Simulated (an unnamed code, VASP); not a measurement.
**AlP: VASP beside the unnamed code**

```
CELL_PARAMETERS angstrom
0.00000 2.79613 2.79613
2.79613 0.00000 2.79613
2.79613 2.79613 0.00000
ATOMIC_POSITIONS crystal
Al 0.00000 0.00000 0.00000
P 0.75000 0.75000 0.75000
```

Alike in both runs: task single point; functional LDA; k mesh 10 × 10 × 10; occupations gaussian, width 0.05 eV; no spin polarisation.

|  | VASP | unnamed code |
| --- | --- | --- |
| version | VASP 6.6.1 | unnamed code |
| potentials or method | VASP PAW LDA potentials, release 64 (Al, P), cutoff 500 eV | scalar-relativistic, plane waves, PAW |
| valence electrons in the cell | 8 | 8 |

|  | VASP | unnamed code | unnamed code less VASP |
| --- | --- | --- | --- |
| gap on the k mesh at the Fermi level (eV) | 1.57 | 1.57 | +0.003 |
| least direct gap on the mesh (eV) | 2.52 | 2.50 | -0.015 |
| pressure (GPa) | -6.5 | -6.5 | -0.02 |

The unnamed code warns that its potentials were made for another functional, while VASP's fit it. LDA's correlation is that of Perdew and Zunger in VASP and of Perdew and Wang (1992) in the unnamed code.

Cost of the runs:

|  | VASP | unnamed code |
| --- | --- | --- |
| wall time | not given | 1.6 s |
| run on | 1 core | 1 thread |
| processor | Intel Xeon 6975P-C (Granite Rapids) | Arm Neoverse V2 |
| launch command | `mpirun -np 1 vasp_std > vasp.out` | `dft run input.yaml --threads 1 --pin off --max-ram 2048MiB --backend cpu --events-out ev --progress --plain --runs-dir out` |

Each run was timed once on a shared host, so it is rough. A run may also have computed things that aren't shown. The unnamed code was a development build. These times show the scale of the cost.
